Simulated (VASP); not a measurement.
Ga2O3:

```
CELL_PARAMETERS angstrom
6.10700 -1.51855 0.00000
6.10700 1.51855 0.00000
-1.38599 0.00000 5.63001
ATOMIC_POSITIONS crystal
Ga 0.09118 0.09118 0.79531
Ga 0.90882 0.90882 0.20469
Ga 0.65951 0.65951 0.31274
Ga 0.34049 0.34049 0.68726
O 0.16895 0.16895 0.10843
O 0.83105 0.83105 0.89157
O 0.17220 0.17220 0.56031
O 0.82780 0.82780 0.43969
O 0.49671 0.49671 0.25370
O 0.50329 0.50329 0.74630
```

Base run:

* Program: VASP 6.6.1
* Functional: r2SCAN
* Potentials or basis: VASP PAW PBE potentials, release 64 (Ga_d, O)
* Cutoff: 520 eV
* k mesh: 10 × 10 × 6
* Occupations: fermi-dirac, width 0.02 eV
* Spin: no spin polarisation

Its results: band gap on the k mesh 3.02 eV (least direct gap 3.05 eV); pressure 1.9 GPa; largest force 0.175 eV/Å.

Question: The run is repeated on the same cell with these changes: functional from r2SCAN to LDA; potentials or basis from VASP PAW PBE potentials, release 64 (Ga_d, O) to VASP PAW LDA potentials, release 64 (Ga_d, O). What comes out?

Answer: Band gap on the k mesh 2.28 eV (least direct gap 2.31 eV); pressure -3.5 GPa; largest force 0.230 eV/Å.

Caveats: the PAW data sets were made with another functional, which shifts forces and pressure a little (at least some runs); the cell stands under tension (at least some runs).

A k mesh can miss the band edges.

Timing: of two timed runs behind this (inputs of 10 atoms), the shorter needed 3.6 min of wall time and the longer 22 min, on 4 MPI ranks of AMD EPYC 9R45 (Zen 5) or Intel Xeon 6975P-C (Granite Rapids). Launch command: `mpirun -np 4 vasp_std > vasp.out`. The hosts were shared with other jobs.
